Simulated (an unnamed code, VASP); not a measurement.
**ZrCrC5: VASP beside the unnamed code**

```
Zr Cr C
1.0
     3.09904   -2.45373    0.19964
     3.09904    2.45373    0.19964
    -2.15213    0.00000    5.13898
Zr Cr C
1 1 5
Direct
  0.00000 0.00000 0.50000
  0.50000 0.50000 0.50000
  0.01740 0.32845 0.91151
  0.67155 0.98260 0.08849
  0.98260 0.67155 0.08849
  0.32845 0.01740 0.91151
  0.00000 0.00000 0.00000
```

Alike in both runs: functional PBE; k mesh 4 × 4 × 4; occupations gaussian, width 0.2 eV; collinear spin.

The unnamed code relaxed the structure, and its values are those at the end. VASP's run is a single point on that final structure, the one shown.

```csv
,VASP,unnamed code
version,VASP 6.6.1,unnamed code
potentials or method,"VASP PAW PBE potentials, release 64 (Zr_sv, Cr_pv, C)","scalar-relativistic, plane waves, PAW"
plane-wave cutoff (eV),600,420
valence electrons in the cell,44,46
```

```csv
,VASP,unnamed code,unnamed code less VASP
gap on the k mesh at the Fermi level (eV),none,none,-
pressure (GPa),0.3,0.2,-0.13
rms of the force components (eV/Å),0.030,0.026,-0.0040
net moment per atom (μB),0.42,0.42,0.000
size of the moment on the site where the two differ most (μB),3.04,2.83,-0.205
```

Site moments also hang on the region over which each program counts them. A gap of «none» marks a metal or a gap that the smearing closes. VASP's potentials hold 44 valence electrons a cell and the unnamed code's 46, so a difference there can come from the potentials and not from the codes.

The k mesh is coarse, so the values compare programs but aren't converged.

Time and hardware:

- unnamed code: 6.0 min of wall time on 1 thread of an Intel Xeon at 2.5 GHz (Skylake/Cascade Lake), started by `dft run input.yaml --threads 1 --pin off --max-ram 2560MiB --backend cpu --events-out ev --progress --plain --runs-dir out`.

Each time is that of a single run on a host shared with other jobs, which can slow it. The unnamed code's time covers its whole relaxation, of 15 steps. The unnamed code was a development build.
